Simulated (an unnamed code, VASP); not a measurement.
**CdS in VASP and in the unnamed code**

File INCAR:

```
ALGO = Normal
EDIFF = 1E-6
EDIFFG = -0.05
ENCUT = 600
GGA = PE
IBRION = 2
ISIF = 3
ISMEAR = 0
LASPH = True
LCHARG = False
LREAL = False
LWAVE = False
NELM = 80
NSW = 80
PREC = Accurate
SIGMA = 0.1
```

The input KPOINTS:

```
k-points
0
Gamma
  6 6 4
```

POSCAR

```
CdS
1.0
    3.9361220290      0.0000000000      0.0000000000
   -1.9680610145      3.4087816695      0.0000000000
    0.0000000000      0.0000000000      6.3532568405
Cd S
2 2
Direct
    0.6666666667      0.3333333333      0.5006044111
    0.3333333333      0.6666666667      0.0006044111
    0.6666666667      0.3333333333      0.8797055889
    0.3333333333      0.6666666667      0.3797055889
```

Input for the unnamed code:

```yaml
crystal:
  lattice:
    - [3.936122029, 0.0, 0.0]
    - [-1.9680610145, 3.4087816695, 0.0]
    - [0.0, 0.0, 6.3532568405]
  atoms:
    - { symbol: Cd, position: [0.6666666667, 0.3333333333, 0.5006044111] }
    - { symbol: Cd, position: [0.3333333333, 0.6666666667, 0.0006044111] }
    - { symbol: S, position: [0.6666666667, 0.3333333333, 0.8797055889] }
    - { symbol: S, position: [0.3333333333, 0.6666666667, 0.3797055889] }
basis:
  ecutwfc: 420
kpoints:
  mp_grid: { grid: [6, 6, 4] }
hamiltonian:
  xc: pbe
scf:
  occupations: { method: gaussian, width: 0.1 }
output:
  forces: true
  stress: true
  eigenvalues: true
relax:
  adjacent_minimum: "off"
  f_tol: 0.05
  max_steps: 60
  cell: { stress_tol: 0.5 }
```

Alike in both runs: task relaxation of cell and atoms; functional PBE; k mesh 6 × 6 × 4; occupations gaussian, width 0.1 eV; no spin polarisation.

|  | VASP | unnamed code |
| --- | --- | --- |
| version | VASP 6.6.1 | unnamed code |
| potentials or method | VASP PAW PBE potentials, release 64 (Cd, S), cutoff 600 eV | scalar-relativistic, plane waves, PAW |
| valence electrons in the cell | 36 | 52 |

```tsv
	VASP	unnamed code	unnamed code less VASP
gap on the k mesh at the Fermi level, each at its own relaxed structure (eV)	1.12	1.11	-0.009
relaxed volume (Å³/atom)	26.14	26.08	-0.065
relaxed cell length with the largest relative difference (Å)	6.802	6.831	+0.0293
```

VASP's potentials hold 36 valence electrons a cell and the unnamed code's 52, so a difference there can come from the potentials and not from the codes.

Noted on VASP's run: the volume moved by over 15 %.

How long it took:

- unnamed code: 15 s of wall time on 1 thread of an Intel Xeon Platinum 8488C (Sapphire Rapids), started by `dft run input.yaml --threads 1 --pin off --max-ram 2560MiB --backend cpu --events-out ev --progress --plain --runs-dir out`.

Each run was timed once on a shared host, so it is rough. The unnamed code's time covers its whole relaxation, of 5 steps. The unnamed code was a development build. These times show the scale of the cost.
